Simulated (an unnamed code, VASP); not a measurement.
Ga in VASP and in the unnamed code

File INCAR:

```
ALGO = Fast
EDIFF = 1E-6
ENCUT = 520
GGA = PS
ISIF = 2
ISMEAR = 0
LASPH = T
LCHARG = F
LREAL = F
LWAVE = F
NBANDS = 12
NELM = 80
PREC = Accurate
SIGMA = 0.15
```

KPOINTS

```
k-points
0
Gamma
  26 26 26
```

Contents of POSCAR:

```
Ga
1.0
   -1.4821567375      1.4821567375      2.0001198453
    1.4821567375     -1.4821567375      2.0001198453
    1.4821567375      1.4821567375     -2.0001198453
Ga
1
Direct
    0.0000000000      0.0000000000      0.0000000000
```

Input for the unnamed code:

```yaml
crystal:
  lattice:
    - [-1.4821567375, 1.4821567375, 2.0001198453]
    - [1.4821567375, -1.4821567375, 2.0001198453]
    - [1.4821567375, 1.4821567375, -2.0001198453]
  atoms:
    - { symbol: Ga, position: [0.0, 0.0, 0.0] }
basis:
  ecutwfc: 420
kpoints:
  mp_grid: { grid: [26, 26, 26] }
hamiltonian:
  xc: pbesol
scf:
  occupations: { method: gaussian, width: 0.15 }
output:
  forces: true
  stress: true
  eigenvalues: true
```

Alike in both runs: task single point; functional PBEsol; k mesh 26 × 26 × 26; occupations gaussian, width 0.15 eV; no spin polarisation.

|  | VASP | unnamed code |
| --- | --- | --- |
| version | VASP 6.6.1 | unnamed code |
| potentials or method | VASP PAW PBE potentials, release 64 (Ga_d) | scalar-relativistic, plane waves, PAW |
| plane-wave cutoff (eV) | 520 | 420 |
| valence electrons in the cell | 13 | 13 |

|  | VASP | unnamed code | unnamed code less VASP |
| --- | --- | --- | --- |
| gap on the k mesh at the Fermi level (eV) | none | none | - |
| pressure (GPa) | 0.6 | 0.5 | -0.14 |
| traceless stress, the component that is largest in VASP (GPa) | 0.16 | 0.15 | -0.003 |

VASP's potentials were made for PBE, not for PBEsol. A gap of «none» marks a metal or a gap that the smearing closes.

Run times:

- unnamed code: 14 s of wall time on 1 thread of an Arm Neoverse V2, started by `dft run input.yaml --threads 1 --pin off --max-ram 2560MiB --backend cpu --events-out ev --progress --plain --runs-dir out`.

Each run was timed once on a host shared with other jobs, which can slow it. A run may also have computed things that aren't shown. The unnamed code was a development build. These times show the scale of the cost.
